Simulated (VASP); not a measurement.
# Re (Fm-3m) in VASP: further runs

Runs on Re. Level: PBEsol. Tasks: single point, relaxation of cell and atoms.

Program: VASP 6.6.1. These are calculated values, not measurements. Logs are shortened: lines on timing, memory, paths and dates and some standing lists are left out, and cuts for length are marked.

### 1 The cell of the first run

Symmetry: Fm-3m, No. 225, cubic system. The conventional cell has a = 3.457 Å, b = 3.457 Å, c = 3.457 Å, α = 90.00°, β = 90.00°, γ = 90.00°. Within 3.2 Å of Re (site symmetry m-3m) lie 12 Re at 2.44 Å.

This isn't the form of Re at room conditions, which is hcp.

### 2 Single point, PBEsol

Input file INCAR:

```
  PREC = Accurate
  ENCUT = 600
  EDIFF = 1E-6
  ISMEAR = -1
  SIGMA = 0.1
  LREAL = False
  LASPH = True
  NELM = 120
  ALGO = Normal
  ISIF = 2
  LWAVE = False
  LCHARG = False
  GGA = PS
  NBANDS = 10
  GGA_COMPAT = False
```

Input file KPOINTS:

```
Automatic mesh
0
Gamma
  19 19 19
```

Input file POSCAR:

```
Re
1.0
    0.0000000000      1.7287369217      1.7287369217
    1.7287369217      0.0000000000      1.7287369217
    1.7287369217      1.7287369217      0.0000000000
Re
1
Direct
    0.0000000000      0.0000000000      0.0000000000
```

Potentials or basis: VASP PAW PBE potentials, release 64 (Re).

On the command line:

```console
$ cat potpaw_PBE.64/Re/POTCAR > POTCAR
$ mpirun -np 1 vasp_std > vasp.out
```

OUTCAR:

```text
PREC = Accurate
   ENCUT = 600
   EDIFF = 1E-6
   ISMEAR = -1
   LREAL = False
   LASPH = True
   NELM = 120
   ISIF = 2
   GGA = PS

 ion  position               nearest neighbor table
   1  0.000  0.000  0.000-

  LATTYP: Found a face centered cubic cell.
 ALAT       =     3.4574738434

  Lattice vectors:

 A1 = (   0.0000000000,   1.7287369217,   1.7287369217)
 A2 = (   1.7287369217,   0.0000000000,   1.7287369217)
 A3 = (   1.7287369217,   1.7287369217,   0.0000000000)

Analysis of symmetry for initial positions (statically):
=====================================================================
 Subroutine PRICEL returns:
 Original cell was already a primitive cell.

 Routine SETGRP: Setting up the symmetry group for a
 face centered cubic supercell.

 Subroutine GETGRP returns: Found 48 space group operations
 (whereof 48 operations were pure point group operations)
 out of a pool of 48 trial point group operations.

The static configuration has the point symmetry O_h .

Analysis of symmetry for dynamics (positions and initial velocities):
=====================================================================
 Subroutine PRICEL returns:
 Original cell was already a primitive cell.

 Routine SETGRP: Setting up the symmetry group for a
 face centered cubic supercell.

 Subroutine GETGRP returns: Found 48 space group operations
 (whereof 48 operations were pure point group operations)
 out of a pool of 48 trial point group operations.

The dynamic configuration has the point symmetry O_h .

 Subroutine INISYM returns: Found 48 space group operations
 (whereof 48 operations are pure point group operations),
 and found     1 'primitive' translations

----------------------------------------------------------------------------------------

                                     Primitive cell

  volume of cell :      10.3328

  direct lattice vectors                    reciprocal lattice vectors
     0.000000000  1.728736922  1.728736922    -0.289228508  0.289228508  0.289228508
     1.728736922  0.000000000  1.728736922     0.289228508 -0.289228508  0.289228508
     1.728736922  1.728736922  0.000000000     0.289228508  0.289228508 -0.289228508

  length of vectors
     2.444803200  2.444803200  2.444803200     0.500958470  0.500958470  0.500958470

  position of ions in fractional coordinates (direct lattice)
     0.000000000  0.000000000  0.000000000

  ion indices of the primitive-cell ions
   primitive index   ion index
                 1           1

----------------------------------------------------------------------------------------

 KPOINTS: Automatic mesh

Automatic generation of k-mesh.
 Grid dimensions read from file:
 generate k-points for:   19   19   19

 Generating k-lattice:

  Cartesian coordinates                     Fractional coordinates (reciprocal lattice)
    -0.015222553  0.015222553  0.015222553     0.052631579  0.000000000  0.000000000
     0.015222553 -0.015222553  0.015222553     0.000000000  0.052631579  0.000000000
     0.015222553  0.015222553 -0.015222553     0.000000000  0.000000000  0.052631579

  Length of vectors
     0.026366235  0.026366235  0.026366235

  Shift w.r.t. Gamma in fractional coordinates (k-lattice)
     0.000000000  0.000000000  0.000000000

 Subroutine IBZKPT returns following result:
 ===========================================

 Found    220 irreducible k-points:

 Following reciprocal coordinates:
            Coordinates               Weight
  0.000000  0.000000  0.000000      1.000000
  0.052632  0.000000  0.000000      8.000000
  0.105263  0.000000  0.000000      8.000000
  0.157895  0.000000  0.000000      8.000000
  0.210526  0.000000  0.000000      8.000000
  0.263158  0.000000  0.000000      8.000000
[... 16 lines left out ...]
 -0.315789  0.052632  0.000000     24.000000
 -0.263158  0.052632  0.000000     24.000000
 [... further k-points ...]
   k-points           NKPTS =    220   k-points in BZ     NKDIM =    220   number of bands    NBANDS=     10
   number of dos      NEDOS =    301   number of ions     NIONS =      1
   total plane-waves  NPLWV =   8000
   dimension x,y,z NGX =    20 NGY =   20 NGZ =   20
   dimension x,y,z NGXF=    40 NGYF=   40 NGZF=   40
   ions per type =               1
   NGX,Y,Z   is equivalent  to a cutoff of  13.60, 13.60, 13.60 a.u.
   NGXF,Y,Z  is equivalent  to a cutoff of  27.20, 27.20, 27.20 a.u.
 SYSTEM =  unknown system
   PREC   = accura    normal or accurate (medium, high low for compatibility)
   ISTART =      0    job   : 0-new  1-cont  2-samecut
   ICHARG =      2    charge: 1-file 2-atom 10-const
   ISPIN  =      1    spin polarized calculation?
   LNONCOLLINEAR =      F non collinear calculations
   LSORBIT =      F    spin-orbit coupling
   LASPH  =      T    aspherical Exc in radial PAW
   ENCUT  =  600.0 eV  44.10 Ry    6.64 a.u.   4.88  4.88  4.88*2*pi/ulx,y,z
   NELM   =    120;   NELMIN=  2; NELMDL= -5     # of ELM steps
   EDIFF  = 0.1E-05   stopping-criterion for ELM
   LREAL  =      F    real-space projection
   EDIFFG = 0.1E-04   stopping-criterion for IOM
   NSW    =      0    number of steps for IOM
   IBRION =     -1    ionic relax: 0-MD 1-quasi-New 2-CG
   NFREE  =      0    steps in history (QN), initial steepest desc. (CG)
   ISIF   =      2    stress and relaxation
   ISYM   =      2    0-nonsym 1-usesym 2-fastsym
   POTIM  = 0.5000    time-step for ionic-motion
   TEBEG  =    0.0;   TEEND  =   0.0 temperature during run
   PSTRESS=    0.0 pullay stress
   NELECT =       7.0000    total number of electrons
   NUPDOWN=      -1.0000    fix difference up-down
   EMIN   =  10.00;   EMAX   =-10.00  energy-range for DOS
   EFERMI =   0.00;   METHOD = LEGACY
   ISMEAR =    -1;   SIGMA  =   0.10  broadening in eV -4-tet -1-fermi 0-gaus
   EFERMI_NEDOS =   21; number of points for ismear=-14 and -15
   IALGO  =     38    algorithm
   IMIX   =      4    mixing-type and parameters
     AMIX     =   0.40;   BMIX     =  1.00
     AMIX_MAG =   1.60;   BMIX_MAG =  1.00
  volume/ion in A,a.u.               =      10.33        69.73
  Fermi-wavevector in a.u.,A,eV,Ry     =   1.437811  2.717070 28.127348  2.067302
  Thomas-Fermi vector in A             =   2.556848
   LORBIT       =      0    0 simple, 1 ext, 2 COOP (PROOUT), +10 PAW based schemes
   GGA     = PS    functional components
   LHFCALC =     F    Hartree Fock is set to
   AEXX    =    0.0000 exact exchange contribution
   IVDW    =     0    specifies the selected vdW correction
   LEPSILON=     F    determine dielectric tensor
   LRPA    =     F    only Hartree local field effects (RPA)
 non-spin polarized calculation
  energy-cutoff  :      600.00
  volume of cell :       10.33
 maximum number of plane-waves:       355
   NGX =  9   NGY =  9   NGZ =  9

 number of electron       7.0000000 magnetization

 Free energy of the ion-electron system (eV)
  ---------------------------------------------------
  ext. energy  EPLUGINS =         0.00000000
  ---------------------------------------------------
  free energy    TOTEN  =       -10.44421265 eV

  energy without entropy =      -10.42185725  energy(sigma->0) =      -10.43303495

 E-fermi :  13.1894     XC(G=0): -15.8208

 val. band max:       13.1891663029   @ k =  -0.3684   0.3158   0.1579
 cond. band min:      13.1894732985   @ k =  -0.1579   0.1053   0.0000
 fundamental gap:      0.0003069956
 Fermi energy:        13.1894203066

 k-point     1 :       0.0000    0.0000    0.0000
  band No.  band energies     occupation
      1       0.5732      2.00000
      2       9.8320      2.00000
      3       9.8320      2.00000
      4       9.8320      2.00000
      5      15.1912      0.00000
      6      15.1912      0.00000
      7      27.0998      0.00000
      8      35.0374      0.00000
      9      35.0374      0.00000
     10      35.0374      0.00000

 k-point     2 :       0.0526    0.0000    0.0000
  band No.  band energies     occupation
      1       0.7787      2.00000
      2       9.6833      2.00000
      3       9.9311      2.00000
      4       9.9311      2.00000
      5      15.0832      0.00000
      6      15.0832      0.00000
      7      27.5059      0.00000
      8      34.0962      0.00000
      9      35.4217      0.00000
     10      35.4217      0.00000

 k-point     3 :       0.1053    0.0000    0.0000
  band No.  band energies     occupation
      1       1.3576      2.00000
      2       9.3194      2.00000
      3      10.1937      2.00000
      4      10.1937      2.00000
      5      14.8305      0.00000
      6      14.8305      0.00000
      7      28.5907      0.00000
      8      32.5245      0.00000
      9      36.5319      0.00000
     10      36.5319      0.00000

 k-point     4 :       0.1579    0.0000    0.0000
  band No.  band energies     occupation
      1       2.1827      2.00000
      2       8.9559      2.00000
      3      10.4978      2.00000
      4      10.4978      2.00000
      5      14.6376      0.00000
      6      14.6376      0.00000
      7      29.4762      0.00000
      8      31.8265      0.00000
      9      38.2641      0.00000
     10      38.2641      0.00000
[... 222 lines left out ...]
 k-point    22 :      -0.3684    0.0526    0.0000
  band No.  band energies     occupation
      1       3.5391      2.00000
      2       9.5636      2.00000
      3       9.8181      2.00000
      4      12.4921      1.99813
      5      17.4428      0.00000
      6      19.1563      0.00000
      7      26.6126      0.00000
      8      33.2790      0.00000
      9      39.7430      0.00000
     10      41.5333      0.00000

 k-point    23 :      -0.3158    0.0526    0.0000
  band No.  band energies     occupation
      1       3.7143      2.00000
      2       9.9238      2.00000
      3      10.1357      2.00000
      4      10.9509      2.00000
      5      16.1317      0.00000
      6      18.0119      0.00000
      7      26.9503      0.00000
      8      35.7035      0.00000
      9      41.3039      0.00000
     10      43.7498      0.00000

 k-point    24 :      -0.2632    0.0526    0.0000
  band No.  band energies     occupation
      1       3.7454      2.00000
      2       9.5510      2.00000
      3      10.3483      2.00000
      4      10.4967      2.00000
      5      14.9471      0.00000
      6      16.8281      0.00000
      7      27.6771      0.00000
      8      36.1976      0.00000
      9      41.7195      0.00000
     10      43.1096      0.00000

 [... further k-points ...]

------------------------ aborting loop because EDIFF is reached ----------------------------------------

  FORCE on cell =-STRESS in cart. coord.  units (eV):
  Direction    XX          YY          ZZ          XY          YZ          ZX
  --------------------------------------------------------------------------------------
  -------------------------------------------------------------------------------------
  Total       18.7116981     18.7116981     18.7116981      0.0000000     -0.0000000      0.0000000
  in kB     2901.3963938   2901.3963938   2901.3963938      0.0000000     -0.0000000      0.0000000
  external PRESSURE =    2901.3963938 kB  Pullay stress =       0.0000000 kB

 VOLUME and BASIS-vectors are now :
 -----------------------------------------------------------------------------
  energy-cutoff  :      600.00
  volume of cell :       10.33
      direct lattice vectors                 reciprocal lattice vectors
     0.000000000  1.728736922  1.728736922    -0.289228508  0.289228508  0.289228508
     1.728736922  0.000000000  1.728736922     0.289228508 -0.289228508  0.289228508
     1.728736922  1.728736922  0.000000000     0.289228508  0.289228508 -0.289228508

 POSITION                                       TOTAL-FORCE (eV/Angst)
 -----------------------------------------------------------------------------------
      0.00000      0.00000      0.00000         0.000000     -0.000000     -0.000000
 -----------------------------------------------------------------------------------
    total drift:                                0.000000      0.000000     -0.000000

  FREE ENERGIE OF THE ION-ELECTRON SYSTEM (eV)
  ---------------------------------------------------
  free  energy   TOTEN  =       -10.4442126545 eV

  energy  without entropy=      -10.4218572529  energy(sigma->0) =      -10.43303495
```

Wall time 30 s (1 thread of Intel Xeon (Emerald Rapids), shared host); peak memory 0.15 GiB.

Results:

* Free energy: -10.4442 eV
* Pressure: 290.1 GPa
* Band gap on the k mesh: zero (an odd number of electrons rules out a gap without spin polarisation)

Levels at points of the mesh, in eV from the Fermi level:
| k point | band 1 | band 2 | band 3 | band 4 | band 5 | band 6 | band 7 | band 8 | band 9 |
| --- | --- | --- | --- | --- | --- | --- | --- | --- | --- |
| (0.00, 0.00, 0.00) | -12.62 | -3.36 | -3.36 | -3.36 | 2.00 | 2.00 | 13.91 | 21.85 | 21.85 |

Caveat: the cell stands under pressure; the PAW data sets were made with another functional, which shifts forces and pressure a little; spin-orbit coupling is left out, which moves the levels of the heavy elements.

### 3 Relaxation of cell and atoms, PBEsol, target pressure 280 GPa, at which the enthalpy is minimised

Input file INCAR:

```
SYSTEM = Re
PREC = Accurate
ENCUT = 600
EDIFF = 1E-7
ISMEAR = -1
SIGMA = 0.1
LREAL = .False.
LASPH = .True.
NELM = 120
ALGO = Normal
ISIF = 3
LWAVE = .False.
LCHARG = .False.
GGA = PS
IBRION = 2
NSW = 60
EDIFFG = -0.005
PSTRESS = 2800.0
GGA_COMPAT = .False.
NELMIN = 4
```

Input file KPOINTS:

```
regular mesh
0
Gamma
  19 19 19
  0 0 0
```

Input file POSCAR:

```
Re
1.0
    0.0000000000      1.7295194361      1.7295194361
    1.7295194361      0.0000000000      1.7295194361
    1.7295194361      1.7295194361      0.0000000000
Re
1
Direct
    0.0000000000      0.0000000000      0.0000000000
```

Potentials or basis: VASP PAW PBE potentials, release 64 (Re).

On the command line:

```console
$ cat potpaw_PBE.64/Re/POTCAR > POTCAR
$ mpirun -np 1 vasp_std > vasp.out
```

Wall time 38 s (1 thread of Intel Xeon 8481C, shared host); peak memory 0.16 GiB.

Results (log left out):

- Free energy: -10.5770 eV
- Relaxed volume: 10.41 Å³/atom
- Relaxed cell: a = 2.451 Å, b = 2.451 Å, c = 2.451 Å, α = 60.00°, β = 60.00°, γ = 60.00°
- Space group after relaxing (to 0.1 Å): Fm-3m (No. 225)
- Energy change on relaxing (the run minimises the enthalpy): -107.4 meV/atom
- Ionic steps: 4
- Pressure after relaxing: 280.0 GPa
- Band gap on the k mesh: zero (an odd number of electrons rules out a gap without spin polarisation)

Step by step:
| step | energy change (eV) | largest force (eV/Å) | pressure (GPa) | volume (Å³) |
| --- | --- | --- | --- | --- |
| 1 | 0.0000 | 0.0000 | 288.21 | 10.35 |
| 2 | -1.2094 | 0.0000 | 192.56 | 11.16 |
| 3 | -0.1117 | 0.0000 | 279.67 | 10.41 |
| 4 | -0.1074 | 0.0000 | 280.01 | 10.41 |

Final structure:
```yaml
crystal:
  lattice:
    - [0.00000, 1.73289, 1.73289]
    - [1.73289, 0.00000, 1.73289]
    - [1.73289, 1.73289, 0.00000]
  atoms:
    - { symbol: Re, position: [0.00000, 0.00000, 0.00000] }
```

Levels at points of the mesh, in eV from the Fermi level:
```csv
k point,band 2,band 3,band 4,band 5,band 6,band 7
"(0.00, 0.00, 0.00)",-3.32,-3.32,-3.32,1.99,1.99,13.92
```

Caveat: the cell is relaxed towards a set pressure, so the run minimises the enthalpy, not the energy; the PAW data sets were made with another functional, which shifts forces and pressure a little; spin-orbit coupling is left out, which moves the levels of the heavy elements.

[end of part 1 of 2]

The gap in the log of VASP goes by the Fermi energy; the results here count the filled bands.